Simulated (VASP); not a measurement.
# KHgF2 (P6/mmm) in VASP: single point with PBE

Aim: the single point of KHgF2 with PBE.

Program: VASP 6.6.1. These are calculated values, not measurements. Logs are shortened: lines on timing, memory, paths and dates and some standing lists are left out, and cuts for length are marked.

## Step 1: The cell of the first run

It takes space group P6/mmm (No. 191, hexagonal). Conventional cell: a = 4.917 Å, b = 4.917 Å, c = 9.206 Å, α = 90.00°, β = 90.00°, γ = 120.00°. Within 3.1 Å of K (site symmetry 6/mmm) lie 2 F at 2.36 Å. Within 3.0 Å of Hg (site symmetry 6/mmm) lie 2 F at 2.25 Å. F (site symmetry 6mm) has 1 Hg at 2.25 Å and 1 K at 2.36 Å within 3.0 Å.

## Step 2: Single point, PBE

The input, INCAR:

```
PREC = Accurate
ENCUT = 520
EDIFF = 1E-7
ISMEAR = 0
SIGMA = 0.1
LREAL = False
LASPH = True
NELM = 100
ALGO = Normal
ISIF = 2
LWAVE = False
LCHARG = False
GGA = PE
NBANDS = 26
```

The input, KPOINTS:

```
Automatic mesh
0
Gamma
  15 15 6
```

The input, POSCAR:

```
KHgF2
1.0
    4.9173859598      0.0000000000      0.0000000000
   -2.4586929799      4.2585811614      0.0000000000
    0.0000000000      0.0000000000      9.2059955491
K Hg F
1 1 2
Direct
    0.0000000000      0.0000000000      0.5000000000
    0.0000000000      0.0000000000      0.0000000000
    0.0000000000      0.0000000000      0.2440488260
    0.0000000000      0.0000000000      0.7559511740
```

Potentials or basis: VASP PAW PBE potentials, release 64 (K_sv, Hg, F).

On the command line:

```sh
$ cat potpaw_PBE.64/K_sv/POTCAR potpaw_PBE.64/Hg/POTCAR potpaw_PBE.64/F/POTCAR > POTCAR
$ mpirun -np 1 vasp_std > vasp.out
```

OUTCAR:

```text
PREC = Accurate
   ENCUT = 520
   EDIFF = 1E-7
   ISMEAR = 0
   LREAL = False
   LASPH = True
   NELM = 100
   ISIF = 2
   GGA = PE

 ion  position               nearest neighbor table
   1  0.000  0.000  0.500-   3 2.36   4 2.36
   2  0.000  0.000  0.000-   3 2.25   4 2.25
   3  0.000  0.000  0.244-   2 2.25   1 2.36
   4  0.000  0.000  0.756-   2 2.25   1 2.36

  LATTYP: Found a hexagonal cell.
 ALAT       =     4.9173859598
 C/A-ratio  =     1.8721319873

  Lattice vectors:

 A1 = (   4.9173859598,   0.0000000000,   0.0000000000)
 A2 = (  -2.4586929799,   4.2585811614,   0.0000000000)
 A3 = (   0.0000000000,   0.0000000000,   9.2059955491)

Analysis of symmetry for initial positions (statically):
=====================================================================
 Subroutine PRICEL returns:
 Original cell was already a primitive cell.

 Routine SETGRP: Setting up the symmetry group for a
 hexagonal supercell.

 Subroutine GETGRP returns: Found 24 space group operations
 (whereof 24 operations were pure point group operations)
 out of a pool of 24 trial point group operations.

The static configuration has the point symmetry D_6h.

Analysis of symmetry for dynamics (positions and initial velocities):
=====================================================================
 Subroutine PRICEL returns:
 Original cell was already a primitive cell.

 Routine SETGRP: Setting up the symmetry group for a
 hexagonal supercell.

 Subroutine GETGRP returns: Found 24 space group operations
 (whereof 24 operations were pure point group operations)
 out of a pool of 24 trial point group operations.

The dynamic configuration has the point symmetry D_6h.

 Subroutine INISYM returns: Found 24 space group operations
 (whereof 24 operations are pure point group operations),
 and found     1 'primitive' translations

----------------------------------------------------------------------------------------

                                     Primitive cell

  volume of cell :     192.7836

  direct lattice vectors                    reciprocal lattice vectors
     4.917385960  0.000000000  0.000000000     0.203360080  0.117409997  0.000000000
    -2.458692980  4.258581161  0.000000000     0.000000000  0.234819993  0.000000000
     0.000000000  0.000000000  9.205995549     0.000000000  0.000000000  0.108624862

  length of vectors
     4.917385960  4.917385960  9.205995549     0.234819993  0.234819993  0.108624862

  position of ions in fractional coordinates (direct lattice)
     0.000000000  0.000000000  0.500000000
     0.000000000  0.000000000  0.000000000
     0.000000000  0.000000000  0.244048826
     0.000000000  0.000000000  0.755951174

  ion indices of the primitive-cell ions
   primitive index   ion index
                 1           1
                 2           2
                 3           3
                 4           4

----------------------------------------------------------------------------------------

 KPOINTS: Automatic mesh

Automatic generation of k-mesh.
 Grid dimensions read from file:
 generate k-points for:   15   15    6

 Generating k-lattice:

  Cartesian coordinates                     Fractional coordinates (reciprocal lattice)
     0.013557339  0.007827333  0.000000000     0.066666667  0.000000000  0.000000000
     0.000000000  0.015654666  0.000000000     0.000000000  0.066666667  0.000000000
     0.000000000  0.000000000  0.018104144     0.000000000  0.000000000  0.166666667

  Length of vectors
     0.015654666  0.015654666  0.018104144

  Shift w.r.t. Gamma in fractional coordinates (k-lattice)
     0.000000000  0.000000000  0.000000000

 Subroutine IBZKPT returns following result:
 ===========================================

 Found    108 irreducible k-points:

 Following reciprocal coordinates:
            Coordinates               Weight
  0.000000  0.000000  0.000000      1.000000
  0.066667  0.000000  0.000000      6.000000
  0.133333  0.000000  0.000000      6.000000
  0.200000  0.000000  0.000000      6.000000
  0.266667  0.000000  0.000000      6.000000
  0.333333  0.000000  0.000000      6.000000
[... 16 lines left out ...]
  0.333333  0.200000  0.000000     12.000000
  0.400000  0.200000  0.000000      6.000000
 [... further k-points ...]
   k-points           NKPTS =    108   k-points in BZ     NKDIM =    108   number of bands    NBANDS=     26
   number of dos      NEDOS =    301   number of ions     NIONS =      4
   total plane-waves  NPLWV = 112000
   dimension x,y,z NGX =    40 NGY =   40 NGZ =   70
   dimension x,y,z NGXF=    80 NGYF=   80 NGZF=  140
   ions per type =               1   1   2
   NGX,Y,Z   is equivalent  to a cutoff of  13.52, 13.52, 12.64 a.u.
   NGXF,Y,Z  is equivalent  to a cutoff of  27.05, 27.05, 25.28 a.u.
 SYSTEM =  unknown system
   PREC   = accura    normal or accurate (medium, high low for compatibility)
   ISTART =      0    job   : 0-new  1-cont  2-samecut
   ICHARG =      2    charge: 1-file 2-atom 10-const
   ISPIN  =      1    spin polarized calculation?
   LNONCOLLINEAR =      F non collinear calculations
   LSORBIT =      F    spin-orbit coupling
   LASPH  =      T    aspherical Exc in radial PAW
   ENCUT  =  520.0 eV  38.22 Ry    6.18 a.u.   9.14  9.14 17.12*2*pi/ulx,y,z
   NELM   =    100;   NELMIN=  2; NELMDL= -5     # of ELM steps
   EDIFF  = 0.1E-06   stopping-criterion for ELM
   LREAL  =      F    real-space projection
   EDIFFG = 0.1E-05   stopping-criterion for IOM
   NSW    =      0    number of steps for IOM
   IBRION =     -1    ionic relax: 0-MD 1-quasi-New 2-CG
   NFREE  =      0    steps in history (QN), initial steepest desc. (CG)
   ISIF   =      2    stress and relaxation
   ISYM   =      2    0-nonsym 1-usesym 2-fastsym
   POTIM  = 0.5000    time-step for ionic-motion
   TEBEG  =    0.0;   TEEND  =   0.0 temperature during run
   PSTRESS=    0.0 pullay stress
   NELECT =      35.0000    total number of electrons
   NUPDOWN=      -1.0000    fix difference up-down
   EMIN   =  10.00;   EMAX   =-10.00  energy-range for DOS
   EFERMI =   0.00;   METHOD = LEGACY
   ISMEAR =     0;   SIGMA  =   0.10  broadening in eV -4-tet -1-fermi 0-gaus
   EFERMI_NEDOS =   21; number of points for ismear=-14 and -15
   IALGO  =     38    algorithm
   IMIX   =      4    mixing-type and parameters
     AMIX     =   0.40;   BMIX     =  1.00
     AMIX_MAG =   1.60;   BMIX_MAG =  1.00
  volume/ion in A,a.u.               =      48.20       325.24
  Fermi-wavevector in a.u.,A,eV,Ry     =   0.926988  1.751754 11.691582  0.859307
  Thomas-Fermi vector in A             =   2.053010
   LORBIT       =      0    0 simple, 1 ext, 2 COOP (PROOUT), +10 PAW based schemes
   GGA     = PE    functional components
   LHFCALC =     F    Hartree Fock is set to
   AEXX    =    0.0000 exact exchange contribution
   IVDW    =     0    specifies the selected vdW correction
   LEPSILON=     F    determine dielectric tensor
   LRPA    =     F    only Hartree local field effects (RPA)
 non-spin polarized calculation
 Gauss-broadening in eV      SIGMA  =   0.10
  energy-cutoff  :      520.00
  volume of cell :      192.78
 maximum number of plane-waves:      5222
 NGX is ok and might be reduce to    40
   NGX = 19   NGY = 19   NGZ = 35

 number of electron      35.0000001 magnetization

 Free energy of the ion-electron system (eV)
  ---------------------------------------------------
  ext. energy  EPLUGINS =         0.00000000
  ---------------------------------------------------
  free energy    TOTEN  =       -10.36942024 eV

  energy without entropy =      -10.35337541  energy(sigma->0) =      -10.36139782

 E-fermi :  -1.9616     XC(G=0):  -5.1639

 val. band max:       -1.9616501384   @ k =   0.4000   0.0667   0.0000
 cond. band min:      -1.9582292213   @ k =   0.4000   0.0000   0.1667
 fundamental gap:      0.0034209171
 Fermi energy:        -1.9616413594

 k-point     1 :       0.0000    0.0000    0.0000
  band No.  band energies     occupation
      1     -32.6079      2.00000
      2     -24.0667      2.00000
      3     -24.0501      2.00000
      4     -16.2091      2.00000
      5     -16.2091      2.00000
      6     -15.8305      2.00000
[... 18 lines left out ...]
     25       4.7155      0.00000
     26       5.5594      0.00000

 k-point     2 :       0.0667    0.0000    0.0000
  band No.  band energies     occupation
      1     -32.6079      2.00000
      2     -24.0667      2.00000
      3     -24.0499      2.00000
      4     -16.2105      2.00000
      5     -16.2095      2.00000
      6     -15.8304      2.00000
[... 18 lines left out ...]
     25       5.0204      0.00000
     26       5.4157      0.00000

 k-point     3 :       0.1333    0.0000    0.0000
  band No.  band energies     occupation
      1     -32.6077      2.00000
      2     -24.0664      2.00000
      3     -24.0498      2.00000
      4     -16.2142      2.00000
      5     -16.2104      2.00000
      6     -15.8300      2.00000
[... 18 lines left out ...]
     25       5.2121      0.00000
     26       5.3246      0.00000

 k-point     4 :       0.2000    0.0000    0.0000
  band No.  band energies     occupation
      1     -32.6075      2.00000
      2     -24.0664      2.00000
      3     -24.0496      2.00000
      4     -16.2197      2.00000
      5     -16.2118      2.00000
      6     -15.8294      2.00000
[... 18 lines left out ...]
     25       5.0178      0.00000
     26       5.4282      0.00000
[... 496 lines left out ...]
      1     -32.6067      2.00000
      2     -24.0656      2.00000
      3     -24.0489      2.00000
      4     -16.2336      2.00000
      5     -16.2206      2.00000
      6     -15.8276      2.00000
[... 18 lines left out ...]
     25       4.5122      0.00000
     26       4.9579      0.00000

 k-point    23 :       0.3333    0.2000    0.0000
  band No.  band energies     occupation
      1     -32.6066      2.00000
      2     -24.0655      2.00000
      3     -24.0487      2.00000
      4     -16.2354      2.00000
      5     -16.2226      2.00000
      6     -15.8273      2.00000
[... 18 lines left out ...]
     25       4.2248      0.00000
     26       5.0447      0.00000

 k-point    24 :       0.4000    0.2000    0.0000
  band No.  band energies     occupation
      1     -32.6065      2.00000
      2     -24.0655      2.00000
      3     -24.0486      2.00000
      4     -16.2361      2.00000
      5     -16.2233      2.00000
      6     -15.8272      2.00000
[... 18 lines left out ...]
     25       4.0631      0.00000
     26       5.0930      0.00000

 [... further k-points ...]

------------------------ aborting loop because EDIFF is reached ----------------------------------------

  FORCE on cell =-STRESS in cart. coord.  units (eV):
  Direction    XX          YY          ZZ          XY          YZ          ZX
  --------------------------------------------------------------------------------------
  -------------------------------------------------------------------------------------
  Total       -0.0402648     -0.0402648      0.3814609      0.0000000      0.0000000      0.0000000
  in kB       -0.3346312     -0.3346312      3.1702289      0.0000000      0.0000000      0.0000000
  external PRESSURE =       0.8336555 kB  Pullay stress =       0.0000000 kB

 VOLUME and BASIS-vectors are now :
 -----------------------------------------------------------------------------
  energy-cutoff  :      520.00
  volume of cell :      192.78
      direct lattice vectors                 reciprocal lattice vectors
     4.917385960  0.000000000  0.000000000     0.203360080  0.117409997  0.000000000
    -2.458692980  4.258581161  0.000000000     0.000000000  0.234819993  0.000000000
     0.000000000  0.000000000  9.205995549     0.000000000  0.000000000  0.108624862

 POSITION                                       TOTAL-FORCE (eV/Angst)
 -----------------------------------------------------------------------------------
      0.00000      0.00000      4.60300        -0.000000      0.000000      0.000000
      0.00000      0.00000      0.00000        -0.000000      0.000000      0.000000
      0.00000      0.00000      2.24671        -0.000000     -0.000000      0.039666
      0.00000      0.00000      6.95928         0.000000      0.000000     -0.039666
 -----------------------------------------------------------------------------------
    total drift:                               -0.000000     -0.000000      0.000000

  FREE ENERGIE OF THE ION-ELECTRON SYSTEM (eV)
  ---------------------------------------------------
  free  energy   TOTEN  =       -10.3694202350 eV

  energy  without entropy=      -10.3533754147  energy(sigma->0) =      -10.36139782
```

Run time: 10 min. Hardware: 1 thread of Intel Xeon Platinum 8375C at 2.90GHz (Ice Lake), shared host; peak memory 0.7 GiB.

What came out:

```yaml
Free_energy: -10.3694 eV
Pressure: 0.1 GPa
Largest_force: 0.040 eV/Å
Band_gap_on_the_k_mesh: zero (an odd number of electrons rules out a gap without spin polarisation)
```

Forces in eV/Å, atoms in the order of the input:
```
K    0.000  0.000  0.000
Hg   0.000  0.000  0.000
F    0.000  0.000  0.040
F    0.000  0.000 -0.040
```

Stress tensor (GPa, compression positive):
```
-0.03  0.00  0.00
 0.00 -0.03  0.00
 0.00  0.00  0.32
```

Caveat: spin-orbit coupling is left out, which moves the levels of the heavy elements; an odd number of electrons without spin polarisation forces a metal; a magnetic or distorted state may lie lower.
